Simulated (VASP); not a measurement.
Input of a VASP 6.6.1 run:

File INCAR:

```
SYSTEM = MoSeO
PREC = Accurate ; ENCUT = 520
EDIFF = 1E-6 ; ISMEAR = -1
SIGMA = 0.02 ; LREAL = .False.
LASPH = .True. ; NELM = 120
ALGO = Normal ; ISIF = 2
LWAVE = .False. ; LCHARG = .False.
LDIPOL = .True. ; IDIPOL = 3
DIPOL = 0.5 0.5 0.303 ; GGA = PS
NBANDS = 20 ; GGA_COMPAT = .False.
NELMDL = -8
```

KPOINTS

```
regular mesh
0
Gamma
  6 6 1
  0 0 0
```

POSCAR

```
MoSeO
1.0
    3.1195298631      0.0000000000      0.0000000000
   -1.5597649316      2.7015921093      0.0000000000
    0.0000000000      0.0000000000     29.7142257640
Mo O Se
1 1 1
Direct
    0.0000000000      0.0000000000      0.3116551365
    0.3333333333      0.6666666667      0.3452924614
    0.6666666667      0.3333333333      0.2517080815
```

Potentials or basis: VASP PAW PBE potentials, release 64 (Mo_sv, O, Se).

The run is started by

```sh
$ cat potpaw_PBE.64/Mo_sv/POTCAR potpaw_PBE.64/O/POTCAR potpaw_PBE.64/Se/POTCAR > POTCAR
$ mpirun -np 1 vasp_std > vasp.out
```

Predict the largest force.

0.150 eV/Å.

What does it give for the band gap on the k mesh?

Zero (bands 13 and 14 overlap by 0.07 eV).

Forces in eV/Å, atoms in the order of the input:
```
Mo   0.000  0.000 -0.140
O    0.000  0.000 -0.010
Se   0.000  0.000  0.150
```

Caveat: the k points lie up to 0.39 Å⁻¹ apart; the PAW data sets were made with another functional, which shifts forces and pressure a little.

Run time: the PBEsol single point behind this (3 atoms in its input) took 70 s on one MPI rank of Intel Xeon (Emerald Rapids). The host was shared, so the time is rough.
